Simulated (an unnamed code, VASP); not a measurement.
**Two plane-wave programs on SiO2**

```
Si O
1.0
    -1.74489    1.74489    4.20299
     1.74489   -1.74489    4.20299
     1.74489    1.74489   -4.20299
Si O
2 4
Direct
  0.00000 0.00000 0.00000
  0.75000 0.25000 0.50000
  0.95905 0.45905 0.50000
  0.20905 0.20905 0.00000
  0.54095 0.04095 0.50000
  0.79095 0.79095 0.00000
```

Alike in both runs: functional r2SCAN; k mesh 10 × 10 × 10; occupations gaussian, width 0.02 eV; no spin polarisation.

The unnamed code relaxed the structure, and its values are those at the end. VASP's run is a single point on that final structure, the one shown.

|  | VASP | unnamed code |
| --- | --- | --- |
| version | VASP 6.6.1 | unnamed code |
| potentials or method | VASP PAW PBE potentials, release 64 (Si, O) | scalar-relativistic, plane waves, PAW |
| plane-wave cutoff (eV) | 520 | 500 |
| valence electrons in the cell | 32 | 32 |

|  | VASP | unnamed code | unnamed code less VASP |
| --- | --- | --- | --- |
| gap on the k mesh at the Fermi level (eV) | 7.22 | 7.22 | +0.003 |
| least direct gap on the mesh (eV) | 7.98 | 7.98 | +0.003 |
| pressure (GPa) | 0.4 | 0.0 | -0.40 |
| rms of the force components (eV/Å) | 0.005 | 0.000 | -0.0045 |

VASP's potentials were made for PBE, not for r2SCAN. The functional is the same, so the differences come from potentials, cutoffs and numerics.

Time and hardware:

- unnamed code: 59 s of wall time on 1 thread of an AMD EPYC 7R43 (Zen 3), started by `dft run input.yaml --threads 1 --pin off --max-ram 2560MiB --backend cpu --events-out ev --progress --plain --runs-dir out`.

Each run was timed once on a host shared with other jobs, which can slow it. The unnamed code's time covers its whole relaxation, of 4 steps. The unnamed code was a development build. These times show the scale of the cost.
